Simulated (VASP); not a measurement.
# Tl2Zn (P4/mmm) in VASP: further runs

Runs on Tl2Zn. Level: PBE. Tasks: single point.

Program: VASP 6.6.1. These are calculated values, not measurements. Logs are shortened: lines on timing, memory, paths and dates and some standing lists are left out, and cuts for length are marked.

## (1) The cell of the first run

Symmetry: P4/mmm, No. 123, tetragonal system. The conventional cell has a = 3.444 Å, b = 3.444 Å, c = 7.039 Å, α = 90.00°, β = 90.00°, γ = 90.00°. Zn (site symmetry 4/mmm) has 8 Tl at 3.10 Å and 4 Zn at 3.44 Å within 4.1 Å. Within 4.1 Å of Tl (site symmetry 4mm) lie 4 Zn at 3.10 Å and 6 Tl at 3.21 to 3.83 Å.

The cell was generated, and may not be a known phase.

## (2) Single point, PBE

Input file INCAR:

```
ALGO = Normal
EDIFF = 1E-6
ENCUT = 500
GGA = PE
GGA_COMPAT = False
ISIF = 2
ISMEAR = 0
LASPH = True
LCHARG = False
LREAL = False
LWAVE = False
NBANDS = 26
NELM = 120
PREC = Accurate
SIGMA = 0.2
```

Input file KPOINTS:

```
k-points
0
Gamma
  6 6 3
```

Input file POSCAR:

```
Tl2Zn
1.0
    3.4444233103      0.0000000000      0.0000000000
    0.0000000000      3.4444233103      0.0000000000
    0.0000000000      0.0000000000      7.0388753586
Zn Tl
1 2
Direct
    0.0000000000      0.0000000000      0.0000000000
    0.5000000000      0.5000000000      0.2720976491
    0.5000000000      0.5000000000      0.7279023509
```

Potentials or basis: VASP PAW PBE potentials, release 64 (Zn, Tl_d).

On the command line:

```bash
$ cat potpaw_PBE.64/Zn/POTCAR potpaw_PBE.64/Tl_d/POTCAR > POTCAR
$ mpirun -np 1 vasp_std > vasp.out
```

OUTCAR:

```text
EDIFF = 1E-6
   ENCUT = 500
   GGA = PE
   ISIF = 2
   ISMEAR = 0
   LASPH = True
   LREAL = False
   NELM = 120
   PREC = Accurate

 ion  position               nearest neighbor table
   1  0.000  0.000  0.000-   2 3.10   3 3.10   2 3.10   3 3.10   2 3.10   3 3.10   2 3.10   3 3.10

   2  0.500  0.500  0.272-   1 3.10   1 3.10   1 3.10   1 3.10   3 3.21   3 3.83
   3  0.500  0.500  0.728-   1 3.10   1 3.10   1 3.10   1 3.10   2 3.21   2 3.83

  LATTYP: Found a simple tetragonal cell.
 ALAT       =     3.4444233103
 C/A-ratio  =     2.0435569976

  Lattice vectors:

 A1 = (   3.4444233103,   0.0000000000,   0.0000000000)
 A2 = (   0.0000000000,   3.4444233103,   0.0000000000)
 A3 = (   0.0000000000,   0.0000000000,   7.0388753586)

Analysis of symmetry for initial positions (statically):
=====================================================================
 Subroutine PRICEL returns:
 Original cell was already a primitive cell.

 Routine SETGRP: Setting up the symmetry group for a
 simple tetragonal supercell.

 Subroutine GETGRP returns: Found 16 space group operations
 (whereof 16 operations were pure point group operations)
 out of a pool of 16 trial point group operations.

The static configuration has the point symmetry D_4h.

Analysis of symmetry for dynamics (positions and initial velocities):
=====================================================================
 Subroutine PRICEL returns:
 Original cell was already a primitive cell.

 Routine SETGRP: Setting up the symmetry group for a
 simple tetragonal supercell.

 Subroutine GETGRP returns: Found 16 space group operations
 (whereof 16 operations were pure point group operations)
 out of a pool of 16 trial point group operations.

The dynamic configuration has the point symmetry D_4h.

 Subroutine INISYM returns: Found 16 space group operations
 (whereof 16 operations are pure point group operations),
 and found     1 'primitive' translations

----------------------------------------------------------------------------------------

                                     Primitive cell

  volume of cell :      83.5096

  direct lattice vectors                    reciprocal lattice vectors
     3.444423310  0.000000000  0.000000000     0.290324362  0.000000000  0.000000000
     0.000000000  3.444423310  0.000000000     0.000000000  0.290324362  0.000000000
     0.000000000  0.000000000  7.038875359     0.000000000  0.000000000  0.142068150

  length of vectors
     3.444423310  3.444423310  7.038875359     0.290324362  0.290324362  0.142068150

  position of ions in fractional coordinates (direct lattice)
     0.000000000  0.000000000  0.000000000
     0.500000000  0.500000000  0.272097649
     0.500000000  0.500000000  0.727902351

  ion indices of the primitive-cell ions
   primitive index   ion index
                 1           1
                 2           2
                 3           3

----------------------------------------------------------------------------------------

 KPOINTS: k-points

Automatic generation of k-mesh.
 Grid dimensions read from file:
 generate k-points for:    6    6    3

 Generating k-lattice:

  Cartesian coordinates                     Fractional coordinates (reciprocal lattice)
     0.048387394  0.000000000  0.000000000     0.166666667  0.000000000  0.000000000
     0.000000000  0.048387394  0.000000000     0.000000000  0.166666667  0.000000000
     0.000000000  0.000000000  0.047356050     0.000000000  0.000000000  0.333333333

  Length of vectors
     0.048387394  0.048387394  0.047356050

  Shift w.r.t. Gamma in fractional coordinates (k-lattice)
     0.000000000  0.000000000  0.000000000

 Subroutine IBZKPT returns following result:
 ===========================================

 Found     20 irreducible k-points:

 Following reciprocal coordinates:
            Coordinates               Weight
  0.000000  0.000000  0.000000      1.000000
  0.166667  0.000000  0.000000      4.000000
  0.333333  0.000000  0.000000      4.000000
  0.500000  0.000000  0.000000      2.000000
  0.166667  0.166667  0.000000      4.000000
  0.333333  0.166667  0.000000      8.000000
[... 12 lines left out ...]
  0.500000  0.333333  0.333333      8.000000
  0.500000  0.500000  0.333333      2.000000
   k-points           NKPTS =     20   k-points in BZ     NKDIM =     20   number of bands    NBANDS=     26
   number of dos      NEDOS =    301   number of ions     NIONS =      3
   total plane-waves  NPLWV =  42336
   dimension x,y,z NGX =    28 NGY =   28 NGZ =   54
   dimension x,y,z NGXF=    56 NGYF=   56 NGZF=  108
   ions per type =               1   2
   NGX,Y,Z   is equivalent  to a cutoff of  13.51, 13.51, 12.75 a.u.
   NGXF,Y,Z  is equivalent  to a cutoff of  27.03, 27.03, 25.51 a.u.
 SYSTEM =  unknown system
   PREC   = accura    normal or accurate (medium, high low for compatibility)
   ISTART =      0    job   : 0-new  1-cont  2-samecut
   ICHARG =      2    charge: 1-file 2-atom 10-const
   ISPIN  =      1    spin polarized calculation?
   LNONCOLLINEAR =      F non collinear calculations
   LSORBIT =      F    spin-orbit coupling
   LASPH  =      T    aspherical Exc in radial PAW
   ENCUT  =  500.0 eV  36.75 Ry    6.06 a.u.   6.28  6.28 12.83*2*pi/ulx,y,z
   NELM   =    120;   NELMIN=  2; NELMDL= -5     # of ELM steps
   EDIFF  = 0.1E-05   stopping-criterion for ELM
   LREAL  =      F    real-space projection
   EDIFFG = 0.1E-04   stopping-criterion for IOM
   NSW    =      0    number of steps for IOM
   IBRION =     -1    ionic relax: 0-MD 1-quasi-New 2-CG
   NFREE  =      0    steps in history (QN), initial steepest desc. (CG)
   ISIF   =      2    stress and relaxation
   ISYM   =      2    0-nonsym 1-usesym 2-fastsym
   POTIM  = 0.5000    time-step for ionic-motion
   TEBEG  =    0.0;   TEEND  =   0.0 temperature during run
   PSTRESS=    0.0 pullay stress
   NELECT =      38.0000    total number of electrons
   NUPDOWN=      -1.0000    fix difference up-down
   EMIN   =  10.00;   EMAX   =-10.00  energy-range for DOS
   EFERMI =   0.00;   METHOD = LEGACY
   ISMEAR =     0;   SIGMA  =   0.20  broadening in eV -4-tet -1-fermi 0-gaus
   EFERMI_NEDOS =   21; number of points for ismear=-14 and -15
   IALGO  =     38    algorithm
   IMIX   =      4    mixing-type and parameters
     AMIX     =   0.40;   BMIX     =  1.00
     AMIX_MAG =   1.60;   BMIX_MAG =  1.00
  volume/ion in A,a.u.               =      27.84       187.85
  Fermi-wavevector in a.u.,A,eV,Ry     =   1.259188  2.379520 21.572779  1.585555
  Thomas-Fermi vector in A             =   2.392760
   LORBIT       =      0    0 simple, 1 ext, 2 COOP (PROOUT), +10 PAW based schemes
   GGA     = PE    functional components
   LHFCALC =     F    Hartree Fock is set to
   AEXX    =    0.0000 exact exchange contribution
   IVDW    =     0    specifies the selected vdW correction
   LEPSILON=     F    determine dielectric tensor
   LRPA    =     F    only Hartree local field effects (RPA)
 non-spin polarized calculation
 Gauss-broadening in eV      SIGMA  =   0.20
  energy-cutoff  :      500.00
  volume of cell :       83.51
 maximum number of plane-waves:      2136
 NGX is ok and might be reduce to    28

 number of electron      38.0000002 magnetization

 Free energy of the ion-electron system (eV)
  ---------------------------------------------------
  ext. energy  EPLUGINS =         0.00000000
  ---------------------------------------------------
  free energy    TOTEN  =        -5.12669627 eV

  energy without entropy =       -5.09701563  energy(sigma->0) =       -5.11185595

 E-fermi :   4.5522     XC(G=0):  -9.7051

 val. band max:        4.5197062985   @ k =   0.3333   0.1667   0.3333
 cond. band min:       4.6537980345   @ k =   0.3333   0.3333   0.0000
 fundamental gap:      0.1340917360
 Fermi energy:         4.5521846778

 k-point     1 :       0.0000    0.0000    0.0000
  band No.  band energies     occupation
      1      -7.2711      2.00000
      2      -7.2513      2.00000
      3      -7.2039      2.00000
      4      -6.8704      2.00000
      5      -6.8659      2.00000
      6      -6.8659      2.00000
[... 18 lines left out ...]
     25      12.8307      0.00000
     26      12.8743      0.00000

 k-point     2 :       0.1667    0.0000    0.0000
  band No.  band energies     occupation
      1      -7.2552      2.00000
      2      -7.1564      2.00000
      3      -7.1386      2.00000
      4      -6.9478      2.00000
      5      -6.8625      2.00000
      6      -6.7967      2.00000
[... 18 lines left out ...]
     25      12.1918      0.00000
     26      13.0891      0.00000

 k-point     3 :       0.3333    0.0000    0.0000
  band No.  band energies     occupation
      1      -7.2309      2.00000
      2      -7.0979      2.00000
      3      -7.0621      2.00000
      4      -6.9755      2.00000
      5      -6.8555      2.00000
      6      -6.8237      2.00000
[... 18 lines left out ...]
     25      13.2581      0.00000
     26      13.6759      0.00000

 k-point     4 :       0.5000    0.0000    0.0000
  band No.  band energies     occupation
      1      -7.2188      2.00000
      2      -7.1677      2.00000
      3      -7.0386      2.00000
      4      -6.8923      2.00000
      5      -6.8655      2.00000
      6      -6.8537      2.00000
[... 18 lines left out ...]
     25      12.5112      0.00000
     26      13.0921      0.00000
[... 380 lines left out ...]
      1      -7.0311      2.00000
      2      -7.0117      2.00000
      3      -7.0016      2.00000
      4      -6.9990      2.00000
      5      -6.9765      2.00000
      6      -6.8592      2.00000
[... 18 lines left out ...]
     25      10.5454      0.00000
     26      10.5526      0.00000

 k-point    19 :       0.5000    0.3333    0.3333
  band No.  band energies     occupation
      1      -7.0748      2.00000
      2      -7.0577      2.00000
      3      -7.0327      2.00000
      4      -7.0041      2.00000
      5      -6.9902      2.00000
      6      -6.9028      2.00000
[... 18 lines left out ...]
     25       9.4093      0.00000
     26       9.6863      0.00000

 k-point    20 :       0.5000    0.5000    0.3333
  band No.  band energies     occupation
      1      -7.1293      2.00000
      2      -7.0948      2.00000
      3      -7.0532      2.00000
      4      -7.0532      2.00000
      5      -6.9716      2.00000
      6      -6.8939      2.00000
[... 18 lines left out ...]
     25       9.7630      0.00000
     26       9.7630      0.00000

------------------------ aborting loop because EDIFF is reached ----------------------------------------

  FORCE on cell =-STRESS in cart. coord.  units (eV):
  Direction    XX          YY          ZZ          XY          YZ          ZX
  --------------------------------------------------------------------------------------
  -------------------------------------------------------------------------------------
  Total       -0.0558795     -0.0558795     -0.1634254      0.0000000      0.0000000      0.0000000
  in kB       -1.0720784     -1.0720784     -3.1354070      0.0000000      0.0000000      0.0000000
  external PRESSURE =      -1.7598546 kB  Pullay stress =       0.0000000 kB

 VOLUME and BASIS-vectors are now :
 -----------------------------------------------------------------------------
  energy-cutoff  :      500.00
  volume of cell :       83.51
      direct lattice vectors                 reciprocal lattice vectors
     3.444423310  0.000000000  0.000000000     0.290324362  0.000000000  0.000000000
     0.000000000  3.444423310  0.000000000     0.000000000  0.290324362  0.000000000
     0.000000000  0.000000000  7.038875359     0.000000000  0.000000000  0.142068150

 POSITION                                       TOTAL-FORCE (eV/Angst)
 -----------------------------------------------------------------------------------
      0.00000      0.00000      0.00000        -0.000000     -0.000000     -0.000000
      1.72221      1.72221      1.91526        -0.000000      0.000000     -0.007202
      1.72221      1.72221      5.12361         0.000000     -0.000000      0.007202
 -----------------------------------------------------------------------------------
    total drift:                                0.000000      0.000000      0.000000

  FREE ENERGIE OF THE ION-ELECTRON SYSTEM (eV)
  ---------------------------------------------------
  free  energy   TOTEN  =        -5.1266962704 eV

  energy  without entropy=       -5.0970156282  energy(sigma->0) =       -5.11185595
```

Run time: 26 s. Hardware: 1 thread of Intel Xeon Platinum 8375C at 2.90GHz (Ice Lake), shared host; peak memory 0.21 GiB.

What came out:

```
Free energy            : -5.1267 eV
Pressure               : -0.2 GPa
Largest force          : 0.007 eV/Å
Band gap on the k mesh : zero (bands 19 and 20 overlap by 5.22 eV)
```

Forces in eV/Å, atoms in the order of the input:
```
Zn   0.000  0.000  0.000
Tl   0.000  0.000 -0.007
Tl   0.000  0.000  0.007
```

Levels at points of the mesh, in eV from the Fermi level:
```tsv
k point	band 16	band 17	band 18	band 19	band 20	band 21	band 22	band 23
(0.00, 0.00, 0.00)	-6.98	-6.90	-4.31	3.67	4.08	4.08	4.61	7.22
(0.50, 0.00, 0.00)	-6.74	-4.43	-4.25	-1.63	-1.55	1.17	6.97	7.31
(0.50, 0.50, 0.00)	-4.22	-2.50	-1.55	-1.55	-0.78	1.32	1.32	1.39
```

Caveat: spin-orbit coupling is left out, which moves the levels of the heavy elements.

## (3) Single point, PBE

This run uses another cell than the first one, of 32.43 Å³/atom.

Input file INCAR:

```
PREC = Accurate
ENCUT = 500
EDIFF = 1E-6
ISMEAR = 0
SIGMA = 0.2
LREAL = False
LASPH = True
NELM = 120
ALGO = Normal
ISIF = 2
LWAVE = False
LCHARG = False
GGA = PE
NBANDS = 26
GGA_COMPAT = False
```

Input file KPOINTS:

```
regular mesh
0
Gamma
  6 6 3
```

Input file POSCAR:

```
Tl2Zn
1.0
    4.0279534425      0.0000000000      0.0000000000
    0.0000000000      4.0279534425      0.0000000000
    0.0000000000      0.0000000000      5.9967362827
Zn Tl
1 2
Direct
    0.0000000000      0.0000000000      0.0000000000
    0.5000000000      0.5000000000      0.5000000000
    0.5000000000      0.5000000000      0.0000000000
```

Potentials or basis: VASP PAW PBE potentials, release 64 (Zn, Tl_d).

On the command line:

```bash
$ cat potpaw_PBE.64/Zn/POTCAR potpaw_PBE.64/Tl_d/POTCAR > POTCAR
$ mpirun -np 1 vasp_std > vasp.out
```

Wall time 27 s (1 thread of Intel Xeon 8481C, shared host); peak memory 0.22 GiB.

The run converged. Its results:

| Property | Result |
| --- | --- |
| Free energy | -4.5944 eV |
| Pressure | 0.5 GPa |
| Band gap on the k mesh | zero (bands 19 and 20 overlap by 3.25 eV) |

Stress tensor (GPa, compression positive):
```
0.50 0.00 0.00
0.00 0.50 0.00
0.00 0.00 0.58
```

Levels at points of the mesh, in eV from the Fermi level:
| k point | band 15 | band 16 | band 17 | band 18 | band 19 | band 20 | band 21 | band 22 | band 23 | band 24 |
| --- | --- | --- | --- | --- | --- | --- | --- | --- | --- | --- |
| (0.00, 0.00, 0.00) | -7.23 | -7.15 | -5.01 | -2.54 | 1.08 | 1.08 | 1.25 | 4.97 | 4.97 | 5.12 |
| (0.50, 0.00, 0.00) | -7.25 | -7.25 | -4.84 | -3.93 | -1.08 | 0.11 | 2.03 | 3.35 | 5.24 | 5.52 |
| (0.50, 0.50, 0.00) | -7.21 | -6.01 | -2.66 | -2.40 | -2.40 | -1.87 | -0.25 | 1.45 | 1.45 | 3.09 |

Caveat: spin-orbit coupling is left out, which moves the levels of the heavy elements.

The gap in the log of VASP goes by the Fermi energy; the results here count the filled bands.